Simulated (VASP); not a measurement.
Here is a VASP 6.6.1 calculation.

File POSCAR:

```
TiO2
1.0
    2.6712058798     -2.6712807098     -0.0199768479
    2.6712058798      2.6712807098     -0.0199768479
   -2.6352899486      0.0000000000      4.8119333815
Ti O
2 4
Direct
    0.1250075032      0.8749924968      0.2500000000
    0.8749924968      0.1250075032      0.7500000000
    0.3322533869      0.0822599343      0.6645088159
    0.6677466131      0.9177400657      0.3354911841
    0.9177400657      0.6677466131      0.8354911841
    0.0822599343      0.3322533869      0.1645088159
```

File INCAR.step1:

```
SYSTEM = TiO2
PREC = Accurate ; ENCUT = 520
EDIFF = 1E-5 ; ISMEAR = 0
SIGMA = 0.01 ; LREAL = .False.
LASPH = .True. ; NELM = 100
ALGO = Normal ; ISIF = 2
LWAVE = .True. ; NBANDS = 33
GGA = PE ; KPAR = 4
```

File INCAR.step2:

```
SYSTEM = TiO2
PREC = Accurate ; ENCUT = 520
EDIFF = 1E-6 ; ISMEAR = 0
SIGMA = 0.01 ; LREAL = .False.
LASPH = .True. ; NELM = 100
ALGO = Normal ; ISIF = 2
LWAVE = .False. ; LCHARG = .True.
GGA = PE ; LHFCALC = .True.
HFSCREEN = 0.2079 ; PRECFOCK = Fast
LVHAR = .True. ; NBANDS = 33
ISTART = 1 ; KPAR = 4
```

KPOINTS

```
Automatic mesh
0
Gamma
  4 4 4
  0 0 0
```

Potentials or basis: VASP PAW PBE potentials, release 64 (Ti_sv, O).

Launch:

```sh
$ cat potpaw_PBE.64/Ti_sv/POTCAR potpaw_PBE.64/O/POTCAR > POTCAR
$ cp INCAR.step1 INCAR
$ mpirun -np 4 vasp_std > vasp.out
$ cp INCAR.step2 INCAR
$ mpirun -np 4 vasp_std > vasp.out
```

**Question.** Predict the largest force.

**Answer.** 0.131 eV/Å.

**Question.** What does it give for the pressure?

**Answer.** -1.9 GPa.

**Question.** Predict the band gap on the k mesh.

**Answer.** 3.67 eV (least direct gap 3.96 eV).

Forces on the atoms (eV/Å):
```
Ti   0.000  0.000  0.000
Ti   0.000  0.000  0.000
O   -0.001  0.000 -0.131
O    0.001  0.000  0.131
O    0.001  0.000  0.131
O   -0.001  0.000 -0.131
```

Caveat: the k points lie up to 0.45 Å⁻¹ apart; the PAW data sets were made with another functional, which shifts forces and pressure a little. A k mesh can miss the band edges.

Timing: the HSE06 single point behind this (6 atoms in its input) took 23 min on 4 MPI ranks of AMD EPYC 7R13 (Zen 3). The host was shared, so the time is rough.
